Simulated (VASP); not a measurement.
# CsSnI3 (Cmmm) in VASP: single point with HSE06

Aim: the single point of CsSnI3 with HSE06.

Program: VASP 6.6.1. These are calculated values, not measurements. Logs are shortened: lines on timing, memory, paths and dates and some standing lists are left out, and cuts for length are marked.

## (1) The cell of the first run

It takes space group Cmmm (No. 65, orthorhombic). The conventional cell has a = 8.716 Å, b = 8.937 Å, c = 6.241 Å, α = 90.00°, β = 90.00°, γ = 90.00°. Cs (site symmetry mmm) has 12 I at 4.36 to 4.47 Å and 8 Sn at 5.36 to 5.45 Å within 5.7 Å. Sn (site symmetry mmm) has 6 I at 3.12 Å within 4.1 Å. I (site symmetry mmm) has 2 Sn at 3.12 Å within 4.1 Å. Within 4.1 Å of I (site symmetry 2/m) lie 2 Sn at 3.12 Å.

## (2) Single point, HSE06 (shear xy strain +2.5%)

POSCAR

```
CsSnI3
1.0
    6.2414907508      0.0780186344      0.0000000000
    0.0780186344      6.2414907508      0.0000000000
    0.0000000000      0.0000000000      6.2414907508
Cs Sn I
1 1 3
Direct
    0.0000000000      0.0000000000      0.0000000000
    0.5000000000      0.5000000000      0.5000000000
    0.5000000000      0.5000000000      0.0000000000
    0.5000000000      0.0000000000      0.5000000000
    0.0000000000      0.5000000000      0.5000000000
```

INCAR.step1

```
PREC = Accurate ; ENCUT = 520
EDIFF = 1E-5 ; ISMEAR = 0
SIGMA = 0.01 ; LREAL = False
LASPH = True ; NELM = 100
ALGO = Normal ; ISIF = 2
LWAVE = True ; LCHARG = False
GGA = PE ; NBANDS = 30
```

INCAR.step2

```
PREC = Accurate ; ENCUT = 520
EDIFF = 1E-6 ; ISMEAR = 0
SIGMA = 0.01 ; LREAL = False
LASPH = True ; NELM = 100
ALGO = Normal ; ISIF = 2
LWAVE = False ; LCHARG = False
GGA = PE ; LHFCALC = True
HFSCREEN = 0.2079 ; PRECFOCK = Fast
ISTART = 1 ; NBANDS = 30
```

KPOINTS

```
regular mesh
0
Gamma
  2 2 2
```

Potentials or basis: VASP PAW PBE potentials, release 64 (Cs_sv, Sn_d, I).

The run is started by

```
> cat potpaw_PBE.64/Cs_sv/POTCAR potpaw_PBE.64/Sn_d/POTCAR potpaw_PBE.64/I/POTCAR > POTCAR
> cp INCAR.step1 INCAR
> mpirun -np 1 vasp_std > vasp.out
> cp INCAR.step2 INCAR
> mpirun -np 1 vasp_std > vasp.out
```

OUTCAR:

```text
PREC = Accurate
   ENCUT = 520
   EDIFF = 1E-6
   ISMEAR = 0
   LREAL = False
   LASPH = True
   NELM = 100
   ISIF = 2
   GGA = PE
   LHFCALC = True
   HFSCREEN = 0.2079
   PRECFOCK = Fast
   ISTART = 1

 ion  position               nearest neighbor table
   1  0.000  0.000  0.000-
   2  0.500  0.500  0.500-   3 3.12   3 3.12   5 3.12   4 3.12   4 3.12   5 3.12
   3  0.500  0.500  0.000-   2 3.12   2 3.12
   4  0.500  0.000  0.500-   2 3.12   2 3.12
   5  0.000  0.500  0.500-   2 3.12   2 3.12

  LATTYP: Found a base centered orthorhombic cell.
 ALAT       =     8.7164658583
 B/A-ratio  =     1.0253164557
 C/A-ratio  =     0.7160574999

  Lattice vectors:

 A1 = (  -0.0780186344,  -6.2414907508,   0.0000000000)
 A2 = (   6.2414907508,   0.0780186344,   0.0000000000)
 A3 = (   0.0000000000,   0.0000000000,   6.2414907508)

Analysis of symmetry for initial positions (statically):
=====================================================================
 Subroutine PRICEL returns:
 Original cell was already a primitive cell.

 Routine SETGRP: Setting up the symmetry group for a
 base centered orthorhombic supercell.

 Subroutine GETGRP returns: Found  8 space group operations
 (whereof  8 operations were pure point group operations)
 out of a pool of  8 trial point group operations.

The static configuration has the point symmetry D_2h.

Analysis of symmetry for dynamics (positions and initial velocities):
=====================================================================
 Subroutine PRICEL returns:
 Original cell was already a primitive cell.

 Routine SETGRP: Setting up the symmetry group for a
 base centered orthorhombic supercell.

 Subroutine GETGRP returns: Found  8 space group operations
 (whereof  8 operations were pure point group operations)
 out of a pool of  8 trial point group operations.

The dynamic configuration has the point symmetry D_2h.

 Subroutine INISYM returns: Found  8 space group operations
 (whereof  8 operations are pure point group operations),
 and found     1 'primitive' translations

----------------------------------------------------------------------------------------

                                     Primitive cell

  volume of cell :     243.1068

  direct lattice vectors                    reciprocal lattice vectors
     6.241490751  0.078018634  0.000000000     0.160243172 -0.002003040  0.000000000
     0.078018634  6.241490751  0.000000000    -0.002003040  0.160243172  0.000000000
     0.000000000  0.000000000  6.241490751     0.000000000  0.000000000  0.160218134

  length of vectors
     6.241978348  6.241978348  6.241490751     0.160255690  0.160255690  0.160218134

  position of ions in fractional coordinates (direct lattice)
     0.000000000  0.000000000  0.000000000
     0.500000000  0.500000000  0.500000000
     0.500000000  0.500000000  0.000000000
     0.500000000  0.000000000  0.500000000
     0.000000000  0.500000000  0.500000000

  ion indices of the primitive-cell ions
   primitive index   ion index
                 1           1
                 2           2
                 3           3
                 4           4
                 5           5

----------------------------------------------------------------------------------------

 KPOINTS: regular mesh

Automatic generation of k-mesh.
 Grid dimensions read from file:
 generate k-points for:    2    2    2

 Generating k-lattice:

  Cartesian coordinates                     Fractional coordinates (reciprocal lattice)
     0.080121586 -0.001001520  0.000000000     0.500000000  0.000000000  0.000000000
    -0.001001520  0.080121586  0.000000000     0.000000000  0.500000000  0.000000000
     0.000000000  0.000000000  0.080109067     0.000000000  0.000000000  0.500000000

  Length of vectors
     0.080127845  0.080127845  0.080109067

  Shift w.r.t. Gamma in fractional coordinates (k-lattice)
     0.000000000  0.000000000  0.000000000

 Subroutine IBZKPT returns following result:
 ===========================================

 Found      6 irreducible k-points:

 Following reciprocal coordinates:
            Coordinates               Weight
  0.000000  0.000000  0.000000      1.000000
  0.500000  0.000000  0.000000      2.000000
  0.500000  0.500000  0.000000      1.000000
  0.000000  0.000000  0.500000      1.000000
  0.500000  0.000000  0.500000      2.000000
  0.500000  0.500000  0.500000      1.000000
   k-points           NKPTS =      6   k-points in BZ     NKDIM =      8   number of bands    NBANDS=     30
   number of dos      NEDOS =    301   number of ions     NIONS =      5
   total plane-waves  NPLWV = 110592
   dimension x,y,z NGX =    48 NGY =   48 NGZ =   48
   dimension x,y,z NGXF=    96 NGYF=   96 NGZF=   96
   ions per type =               1   1   3
   NGX,Y,Z   is equivalent  to a cutoff of  12.78, 12.78, 12.79 a.u.
   NGXF,Y,Z  is equivalent  to a cutoff of  25.57, 25.57, 25.57 a.u.
 SYSTEM =  unknown system
   PREC   = accura    normal or accurate (medium, high low for compatibility)
   ISTART =      1    job   : 0-new  1-cont  2-samecut
   ICHARG =      0    charge: 1-file 2-atom 10-const
   ISPIN  =      1    spin polarized calculation?
   LNONCOLLINEAR =      F non collinear calculations
   LSORBIT =      F    spin-orbit coupling
   LASPH  =      T    aspherical Exc in radial PAW
   ENCUT  =  520.0 eV  38.22 Ry    6.18 a.u.  11.61 11.61 11.61*2*pi/ulx,y,z
   NELM   =    100;   NELMIN=  2; NELMDL=  0     # of ELM steps
   EDIFF  = 0.1E-05   stopping-criterion for ELM
   LREAL  =      F    real-space projection
   EDIFFG = 0.1E-04   stopping-criterion for IOM
   NSW    =      0    number of steps for IOM
   IBRION =     -1    ionic relax: 0-MD 1-quasi-New 2-CG
   NFREE  =      0    steps in history (QN), initial steepest desc. (CG)
   ISIF   =      2    stress and relaxation
   ISYM   =      3    0-nonsym 1-usesym 2-fastsym
   POTIM  = 0.5000    time-step for ionic-motion
   TEBEG  =    0.0;   TEEND  =   0.0 temperature during run
   PSTRESS=    0.0 pullay stress
   NELECT =      44.0000    total number of electrons
   NUPDOWN=      -1.0000    fix difference up-down
   EMIN   =  10.00;   EMAX   =-10.00  energy-range for DOS
   EFERMI =   0.00;   METHOD = LEGACY
   ISMEAR =     0;   SIGMA  =   0.01  broadening in eV -4-tet -1-fermi 0-gaus
   EFERMI_NEDOS =   21; number of points for ismear=-14 and -15
   IALGO  =     38    algorithm
   IMIX   =      1    mixing-type and parameters
     AMIX     =   0.40;   BMIX     =  1.00
     AMIX_MAG =   1.60;   BMIX_MAG =  1.00
  volume/ion in A,a.u.               =      48.62       328.11
  Fermi-wavevector in a.u.,A,eV,Ry     =   0.926033  1.749949 11.667512  0.857538
  Thomas-Fermi vector in A             =   2.051952
   LORBIT       =      0    0 simple, 1 ext, 2 COOP (PROOUT), +10 PAW based schemes
   GGA     = PE    functional components
   LHFCALC =     T    Hartree Fock is set to
   PRECFOCK=fast      Normal, Fast or Accurate (Low or Medium for compatibility)
   ENCUT4O =  -1.0   cutoff for four orbital integrals eV
   NKREDX  =     1    reduce k-point grid by
   NKREDY  =     1    reduce k-point grid by
   NKREDZ  =     1    reduce k-point grid by
   AEXX    =    0.2500 exact exchange contribution
   HFSCREEN=    0.2079 screening length (either q_TF or 0.3 A-1)
   HFSCREENC=   0.2079 screening length for correlation (either q_TF or 0.3 A-1)
   ENCUTFOCK=  -1.0 apply spherical cutoff to Coloumb kernel
   IVDW    =     0    specifies the selected vdW correction
   LEPSILON=     F    determine dielectric tensor
   LRPA    =     F    only Hartree local field effects (RPA)
 non-spin polarized calculation
 Gauss-broadening in eV      SIGMA  =   0.01
  energy-cutoff  :      520.00
  volume of cell :      243.11
 maximum number of plane-waves:      6560
 NGX is ok and might be reduce to    48

 number of electron      43.9999978 magnetization

 Free energy of the ion-electron system (eV)
  ---------------------------------------------------
  ext. energy  EPLUGINS =         0.00000000
  ---------------------------------------------------
  free energy    TOTEN  =       -15.79506732 eV

  energy without entropy =      -15.79506732  energy(sigma->0) =      -15.79506732

 E-fermi :   2.3597     XC(G=0):  -6.2651

 val. band max:        2.2929698137   @ k =   0.5000   0.5000   0.5000
 cond. band min:       3.1180944884   @ k =   0.5000   0.5000   0.5000
 fundamental gap:      0.8251246748
 Fermi energy:         2.3596786019

 k-point     1 :       0.0000    0.0000    0.0000
  band No.  band energies     occupation
      1     -22.2241      2.00000
      2     -22.2240      2.00000
      3     -22.2014      2.00000
      4     -22.1999      2.00000
      5     -22.1986      2.00000
      6     -21.6603      2.00000
[... 22 lines left out ...]
     29       7.6885      0.00000
     30       7.7675      0.00000

 k-point     2 :       0.5000    0.0000    0.0000
  band No.  band energies     occupation
      1     -22.2241      2.00000
      2     -22.2235      2.00000
      3     -22.2014      2.00000
      4     -22.2001      2.00000
      5     -22.1987      2.00000
      6     -21.6599      2.00000
[... 22 lines left out ...]
     29       7.3853      0.00000
     30       7.4179      0.00000

 k-point     3 :       0.5000    0.5000    0.0000
  band No.  band energies     occupation
      1     -22.2239      2.00000
      2     -22.2232      2.00000
      3     -22.2015      2.00000
      4     -22.2002      2.00000
      5     -22.1987      2.00000
      6     -21.6595      2.00000
[... 22 lines left out ...]
     29       8.2663      0.00000
     30       8.2763      0.00000

 k-point     4 :       0.0000    0.0000    0.5000
  band No.  band energies     occupation
      1     -22.2239      2.00000
      2     -22.2237      2.00000
      3     -22.2015      2.00000
      4     -22.1999      2.00000
      5     -22.1987      2.00000
      6     -21.6599      2.00000
[... 22 lines left out ...]
     29       7.3949      0.00000
     30       7.4185      0.00000

 k-point     5 :       0.5000    0.0000    0.5000
  band No.  band energies     occupation
      1     -22.2238      2.00000
      2     -22.2233      2.00000
      3     -22.2016      2.00000
      4     -22.2000      2.00000
      5     -22.1988      2.00000
      6     -21.6595      2.00000
[... 22 lines left out ...]
     29       8.2947      0.00000
     30       8.3231      0.00000

 k-point     6 :       0.5000    0.5000    0.5000
  band No.  band energies     occupation
      1     -22.2234      2.00000
      2     -22.2232      2.00000
      3     -22.2017      2.00000
      4     -22.2002      2.00000
      5     -22.1989      2.00000
      6     -21.6592      2.00000
[... 22 lines left out ...]
     29       7.1552      0.00000
     30       8.4099      0.00000

------------------------ aborting loop because EDIFF is reached ----------------------------------------

  FORCE on cell =-STRESS in cart. coord.  units (eV):
  Direction    XX          YY          ZZ          XY          YZ          ZX
  --------------------------------------------------------------------------------------
  -------------------------------------------------------------------------------------
  Total        2.0671803      2.0671803      2.0641768     -0.1418998      0.0000000      0.0000000
  in kB       13.6235976     13.6235976     13.6038034     -0.9351803      0.0000000      0.0000000
  external PRESSURE =      13.6169995 kB  Pullay stress =       0.0000000 kB

 VOLUME and BASIS-vectors are now :
 -----------------------------------------------------------------------------
  energy-cutoff  :      520.00
  volume of cell :      243.11
      direct lattice vectors                 reciprocal lattice vectors
     6.241490751  0.078018634  0.000000000     0.160243172 -0.002003040  0.000000000
     0.078018634  6.241490751  0.000000000    -0.002003040  0.160243172  0.000000000
     0.000000000  0.000000000  6.241490751     0.000000000  0.000000000  0.160218134

 POSITION                                       TOTAL-FORCE (eV/Angst)
 -----------------------------------------------------------------------------------
      0.00000      0.00000      0.00000        -0.000000      0.000000      0.000000
      3.15975      3.15975      3.12075         0.000000      0.000000      0.000000
      3.15975      3.15975      0.00000        -0.000000      0.000000      0.000000
      3.12075      0.03901      3.12075        -0.000000      0.000000      0.000000
      0.03901      3.12075      3.12075        -0.000000      0.000000      0.000000
 -----------------------------------------------------------------------------------
    total drift:                               -0.000006     -0.000001      0.000000

  FREE ENERGIE OF THE ION-ELECTRON SYSTEM (eV)
  ---------------------------------------------------
  free  energy   TOTEN  =       -15.7950673240 eV

  energy  without entropy=      -15.7950673240  energy(sigma->0) =      -15.79506732
```

It took 14 min on 1 thread of Intel Xeon 8481C, shared host; peak memory 0.47 GiB.

What came out:

```yaml
Free_energy: -15.7951 eV
Pressure: 1.4 GPa
Band_gap_on_the_k_mesh: 0.83 eV
```

Stress tensor (GPa, compression positive):
```
 1.36 -0.09  0.00
-0.09  1.36  0.00
 0.00  0.00  1.36
```

Levels at points of the mesh, in eV from the valence-band top:
```csv
k point,band 19,band 20,band 21,band 22,band 23,band 24,band 25,band 26
"(0.00, 0.00, 0.00)",-2.50,-2.37,-2.34,-2.29,2.94,3.90,3.91,4.18
"(0.50, 0.00, 0.00)",-2.67,-2.47,-2.47,-1.69,1.65,4.51,4.67,5.04
"(0.50, 0.50, 0.00)",-2.82,-2.73,-1.89,-0.83,1.29,1.32,4.70,5.04
"(0.00, 0.00, 0.50)",-2.67,-2.55,-2.38,-1.69,1.65,4.52,4.66,5.00
"(0.50, 0.00, 0.50)",-2.84,-2.73,-1.90,-0.83,1.30,1.31,4.69,5.04
"(0.50, 0.50, 0.50)",-1.89,-1.88,-1.88,0.00,0.83,0.85,0.87,3.77
```

Caveat: the k points lie up to 0.50 Å⁻¹ apart; the cell differs from its parent crystal (shear xy strain +2.5%); the PAW data sets were made with another functional, which shifts forces and pressure a little; spin-orbit coupling is left out, which moves the levels of the heavy elements. A k mesh can miss the band edges.
